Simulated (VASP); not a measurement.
# Mn (P6/mmm) in VASP: single point with PBEsol

Aim: the single point of Mn with PBEsol.

Everything below comes from runs of VASP 6.6.1. Logs are shortened: lines on timing, memory, paths and dates and some standing lists are left out, and cuts for length are marked.

## (1) The cell of the first run

Symmetry: P6/mmm, No. 191, hexagonal system. The conventional cell has a = 3.696 Å, b = 3.696 Å, c = 2.320 Å, α = 90.00°, β = 90.00°, γ = 120.00°. Mn (site symmetry 6/mmm) has 14 Mn at 2.32 to 2.43 Å within 3.1 Å. Within 2.8 Å of Mn (site symmetry -6m2) lie 11 Mn at 2.13 to 2.43 Å.

This isn't the form of Mn at room conditions, which is a 58-atom cubic cell.

## (2) Single point, PBEsol (9.15 Å³/atom)

Input file INCAR:

```
  ALGO = Normal
  EDIFF = 1E-6
  ENCUT = 680
  GGA = PS
  GGA_COMPAT = False
  ISIF = 2
  ISMEAR = -1
  LASPH = True
  LCHARG = False
  LREAL = False
  LWAVE = False
  NBANDS = 30
  NELM = 120
  PREC = Accurate
  SIGMA = 0.1
```

Input file KPOINTS:

```
k-points
0
Gamma
  11 11 15
```

Input file POSCAR:

```
Mn
1.0
    3.6961457634      0.0000000000      0.0000000000
   -1.8480728817      3.2009561272      0.0000000000
    0.0000000000      0.0000000000      2.3200010855
Mn
3
Direct
    0.0000000000      1.0000000000      0.0000000000
    0.3333333333      0.6666666667      0.5000000000
    0.6666666667      0.3333333333      0.5000000000
```

Potentials or basis: VASP PAW PBE potentials, release 64 (Mn_sv).

Launch:

```console
cat potpaw_PBE.64/Mn_sv/POTCAR > POTCAR
mpirun -np 1 vasp_std > vasp.out
```

OUTCAR:

```text
EDIFF = 1E-6
   ENCUT = 680
   GGA = PS
   ISIF = 2
   ISMEAR = -1
   LASPH = True
   LREAL = False
   NELM = 120
   PREC = Accurate

 ion  position               nearest neighbor table
   1  0.000  0.000  0.000-   2 2.43   3 2.43   2 2.43   3 2.43   3 2.43   3 2.43   2 2.43   2 2.43
                             3 2.43   3 2.43   2 2.43   2 2.43
   2  0.333  0.667  0.500-   3 2.13   3 2.13   3 2.13   1 2.43   1 2.43   1 2.43   1 2.43   1 2.43
                             1 2.43
   3  0.667  0.333  0.500-   2 2.13   2 2.13   2 2.13   1 2.43   1 2.43   1 2.43   1 2.43   1 2.43
                             1 2.43

  LATTYP: Found a hexagonal cell.
 ALAT       =     3.6961457634
 C/A-ratio  =     0.6276811668

  Lattice vectors:

 A1 = (   3.6961457634,   0.0000000000,   0.0000000000)
 A2 = (  -1.8480728817,   3.2009561272,   0.0000000000)
 A3 = (   0.0000000000,   0.0000000000,   2.3200010855)

Analysis of symmetry for initial positions (statically):
=====================================================================
 Subroutine PRICEL returns:
 Original cell was already a primitive cell.

 Routine SETGRP: Setting up the symmetry group for a
 hexagonal supercell.

 Subroutine GETGRP returns: Found 24 space group operations
 (whereof 24 operations were pure point group operations)
 out of a pool of 24 trial point group operations.

The static configuration has the point symmetry D_6h.

Analysis of symmetry for dynamics (positions and initial velocities):
=====================================================================
 Subroutine PRICEL returns:
 Original cell was already a primitive cell.

 Routine SETGRP: Setting up the symmetry group for a
 hexagonal supercell.

 Subroutine GETGRP returns: Found 24 space group operations
 (whereof 24 operations were pure point group operations)
 out of a pool of 24 trial point group operations.

The dynamic configuration has the point symmetry D_6h.

 Subroutine INISYM returns: Found 24 space group operations
 (whereof 24 operations are pure point group operations),
 and found     1 'primitive' translations

----------------------------------------------------------------------------------------

                                     Primitive cell

  volume of cell :      27.4484

  direct lattice vectors                    reciprocal lattice vectors
     3.696145763  0.000000000  0.000000000     0.270552100  0.156203328  0.000000000
    -1.848072882  3.200956127  0.000000000     0.000000000  0.312406656  0.000000000
     0.000000000  0.000000000  2.320001085     0.000000000  0.000000000  0.431034281

  length of vectors
     3.696145763  3.696145763  2.320001085     0.312406656  0.312406656  0.431034281

  position of ions in fractional coordinates (direct lattice)
     0.000000000  0.000000000  0.000000000
     0.333333333  0.666666667  0.500000000
     0.666666667  0.333333333  0.500000000

  ion indices of the primitive-cell ions
   primitive index   ion index
                 1           1
                 2           2
                 3           3

----------------------------------------------------------------------------------------

 KPOINTS: k-points

Automatic generation of k-mesh.
 Grid dimensions read from file:
 generate k-points for:   11   11   15

 Generating k-lattice:

  Cartesian coordinates                     Fractional coordinates (reciprocal lattice)
     0.024595645  0.014200303  0.000000000     0.090909091  0.000000000  0.000000000
     0.000000000  0.028400605  0.000000000     0.000000000  0.090909091  0.000000000
     0.000000000  0.000000000  0.028735619     0.000000000  0.000000000  0.066666667

  Length of vectors
     0.028400605  0.028400605  0.028735619

  Shift w.r.t. Gamma in fractional coordinates (k-lattice)
     0.000000000  0.000000000  0.000000000

 Subroutine IBZKPT returns following result:
 ===========================================

 Found    128 irreducible k-points:

 Following reciprocal coordinates:
            Coordinates               Weight
  0.000000  0.000000  0.000000      1.000000
  0.090909  0.000000  0.000000      6.000000
  0.181818  0.000000  0.000000      6.000000
  0.272727  0.000000  0.000000      6.000000
  0.363636  0.000000  0.000000      6.000000
  0.454545 -0.000000  0.000000      6.000000
[... 16 lines left out ...]
  0.090909  0.090909  0.066667     12.000000
  0.181818  0.090909  0.066667     24.000000
 [... further k-points ...]
   k-points           NKPTS =    128   k-points in BZ     NKDIM =    128   number of bands    NBANDS=     30
   number of dos      NEDOS =    301   number of ions     NIONS =      3
   total plane-waves  NPLWV =  20480
   dimension x,y,z NGX =    32 NGY =   32 NGZ =   20
   dimension x,y,z NGXF=    64 NGYF=   64 NGZF=   40
   ions per type =               3
   NGX,Y,Z   is equivalent  to a cutoff of  14.39, 14.39, 14.33 a.u.
   NGXF,Y,Z  is equivalent  to a cutoff of  28.79, 28.79, 28.66 a.u.
 SYSTEM =  unknown system
   PREC   = accura    normal or accurate (medium, high low for compatibility)
   ISTART =      0    job   : 0-new  1-cont  2-samecut
   ICHARG =      2    charge: 1-file 2-atom 10-const
   ISPIN  =      1    spin polarized calculation?
   LNONCOLLINEAR =      F non collinear calculations
   LSORBIT =      F    spin-orbit coupling
   LASPH  =      T    aspherical Exc in radial PAW
   ENCUT  =  680.0 eV  49.98 Ry    7.07 a.u.   7.86  7.86  4.93*2*pi/ulx,y,z
   NELM   =    120;   NELMIN=  2; NELMDL= -5     # of ELM steps
   EDIFF  = 0.1E-05   stopping-criterion for ELM
   LREAL  =      F    real-space projection
   EDIFFG = 0.1E-04   stopping-criterion for IOM
   NSW    =      0    number of steps for IOM
   IBRION =     -1    ionic relax: 0-MD 1-quasi-New 2-CG
   NFREE  =      0    steps in history (QN), initial steepest desc. (CG)
   ISIF   =      2    stress and relaxation
   ISYM   =      2    0-nonsym 1-usesym 2-fastsym
   POTIM  = 0.5000    time-step for ionic-motion
   TEBEG  =    0.0;   TEEND  =   0.0 temperature during run
   PSTRESS=    0.0 pullay stress
   NELECT =      45.0000    total number of electrons
   NUPDOWN=      -1.0000    fix difference up-down
   EMIN   =  10.00;   EMAX   =-10.00  energy-range for DOS
   EFERMI =   0.00;   METHOD = LEGACY
   ISMEAR =    -1;   SIGMA  =   0.10  broadening in eV -4-tet -1-fermi 0-gaus
   EFERMI_NEDOS =   21; number of points for ismear=-14 and -15
   IALGO  =     38    algorithm
   IMIX   =      4    mixing-type and parameters
     AMIX     =   0.40;   BMIX     =  1.00
     AMIX_MAG =   1.60;   BMIX_MAG =  1.00
  volume/ion in A,a.u.               =       9.15        61.74
  Fermi-wavevector in a.u.,A,eV,Ry     =   1.930368  3.647866 50.699645  3.726319
  Thomas-Fermi vector in A             =   2.962606
   LORBIT       =      0    0 simple, 1 ext, 2 COOP (PROOUT), +10 PAW based schemes
   GGA     = PS    functional components
   LHFCALC =     F    Hartree Fock is set to
   AEXX    =    0.0000 exact exchange contribution
   IVDW    =     0    specifies the selected vdW correction
   LEPSILON=     F    determine dielectric tensor
   LRPA    =     F    only Hartree local field effects (RPA)
 non-spin polarized calculation
  energy-cutoff  :      680.00
  volume of cell :       27.45
 maximum number of plane-waves:      1117
 NGX is ok and might be reduce to    32
   NGX = 15   NGY = 15   NGZ =  9

 number of electron      44.9999999 magnetization

 Free energy of the ion-electron system (eV)
  ---------------------------------------------------
  ext. energy  EPLUGINS =         0.00000000
  ---------------------------------------------------
  free energy    TOTEN  =       -28.88304899 eV

  energy without entropy =      -28.79857226  energy(sigma->0) =      -28.84081063

 E-fermi :  16.7521     XC(G=0): -15.3269

 val. band max:       16.7458977788   @ k =   0.1818   0.0909   0.0667
 cond. band min:      16.7565633299   @ k =   0.2727   0.1818   0.3333
 fundamental gap:      0.0106655511
 Fermi energy:        16.7521293229

 k-point     1 :       0.0000    0.0000    0.0000
  band No.  band energies     occupation
      1     -62.4320      2.00000
      2     -61.9678      2.00000
      3     -61.9610      2.00000
      4     -31.6235      2.00000
      5     -31.6235      2.00000
      6     -31.1231      2.00000
[... 22 lines left out ...]
     29      26.9429      0.00000
     30      26.9677      0.00000

 k-point     2 :       0.0909    0.0000    0.0000
  band No.  band energies     occupation
      1     -62.4224      2.00000
      2     -61.9754      2.00000
      3     -61.9634      2.00000
      4     -31.6548      2.00000
      5     -31.6318      2.00000
      6     -31.0848      2.00000
[... 22 lines left out ...]
     29      25.1620      0.00000
     30      25.3571      0.00000

 k-point     3 :       0.1818    0.0000    0.0000
  band No.  band energies     occupation
      1     -62.3947      2.00000
      2     -61.9979      2.00000
      3     -61.9699      2.00000
      4     -31.7237      2.00000
      5     -31.6332      2.00000
      6     -30.9948      2.00000
[... 22 lines left out ...]
     29      23.3138      0.00000
     30      23.7961      0.00000

 k-point     4 :       0.2727    0.0000    0.0000
  band No.  band energies     occupation
      1     -62.3521      2.00000
      2     -62.0337      2.00000
      3     -61.9783      2.00000
      4     -31.7955      2.00000
      5     -31.5965      2.00000
      6     -30.8890      2.00000
[... 22 lines left out ...]
     29      21.6446      0.00000
     30      22.3064      0.00000

 k-point     5 :       0.3636    0.0000    0.0000
  band No.  band energies     occupation
      1     -62.3009      2.00000
      2     -62.0789      2.00000
      3     -61.9859      2.00000
      4     -31.8509      2.00000
      5     -31.5129      2.00000
      6     -30.8767      2.00000
[... 22 lines left out ...]
     29      20.2492      0.00000
     30      20.9107      0.00000
[... 526 lines left out ...]
     29      20.3663      0.00000
     30      21.2063      0.00000

 k-point    22 :       0.4545   -0.0000    0.0667
  band No.  band energies     occupation
      1     -62.2503      2.00000
      2     -62.1156      2.00000
      3     -61.9862      2.00000
      4     -31.8700      2.00000
      5     -31.4105      2.00000
      6     -31.0409      2.00000
[... 22 lines left out ...]
     29      19.3623      0.00000
     30      20.0783      0.00000

 k-point    23 :       0.0909    0.0909    0.0667
  band No.  band energies     occupation
      1     -62.3971      2.00000
      2     -61.9856      2.00000
      3     -61.9649      2.00000
      4     -31.6914      2.00000
      5     -31.6350      2.00000
      6     -31.0091      2.00000
[... 22 lines left out ...]
     29      24.1029      0.00000
     30      24.1595      0.00000

 k-point    24 :       0.1818    0.0909    0.0667
  band No.  band energies     occupation
      1     -62.3622      2.00000
      2     -62.0140      2.00000
      3     -61.9728      2.00000
      4     -31.7495      2.00000
      5     -31.6236      2.00000
      6     -30.9169      2.00000
[... 22 lines left out ...]
     29      22.4491      0.00000
     30      22.8360      0.00000

 [... further k-points ...]

------------------------ aborting loop because EDIFF is reached ----------------------------------------

  FORCE on cell =-STRESS in cart. coord.  units (eV):
  Direction    XX          YY          ZZ          XY          YZ          ZX
  --------------------------------------------------------------------------------------
  -------------------------------------------------------------------------------------
  Total        8.5468680      8.5468680      8.0004087      0.0000000      0.0000000      0.0000000
  in kB      498.8851504    498.8851504    466.9880351      0.0000000      0.0000000      0.0000000
  external PRESSURE =     488.2527786 kB  Pullay stress =       0.0000000 kB

 VOLUME and BASIS-vectors are now :
 -----------------------------------------------------------------------------
  energy-cutoff  :      680.00
  volume of cell :       27.45
      direct lattice vectors                 reciprocal lattice vectors
     3.696145763  0.000000000  0.000000000     0.270552100  0.156203328  0.000000000
    -1.848072882  3.200956127  0.000000000     0.000000000  0.312406656  0.000000000
     0.000000000  0.000000000  2.320001085     0.000000000  0.000000000  0.431034281

 POSITION                                       TOTAL-FORCE (eV/Angst)
 -----------------------------------------------------------------------------------
      0.00000      0.00000      0.00000         0.000000      0.000000      0.000000
     -0.00000      2.13397      1.16000        -0.000000     -0.000000      0.000000
      1.84807      1.06699      1.16000         0.000000      0.000000      0.000000
 -----------------------------------------------------------------------------------
    total drift:                               -0.000000      0.000000     -0.000000

  FREE ENERGIE OF THE ION-ELECTRON SYSTEM (eV)
  ---------------------------------------------------
  free  energy   TOTEN  =       -28.8830489914 eV

  energy  without entropy=      -28.7985722595  energy(sigma->0) =      -28.84081063
```

It took 1.8 min on 1 thread of Intel Xeon Platinum 8375C at 2.90GHz (Ice Lake), shared host; peak memory 0.23 GiB.

What came out:

| Property | Result |
| --- | --- |
| Free energy | -28.8830 eV |
| Pressure | 48.8 GPa |
| Band gap on the k mesh | zero (an odd number of electrons rules out a gap without spin polarisation) |

Caveat: the cell stands under pressure; the PAW data sets were made with another functional, which shifts forces and pressure a little; the run has no spin polarisation. Spin polarisation is off, so any magnetic state and its effect on volume and gap are missing.
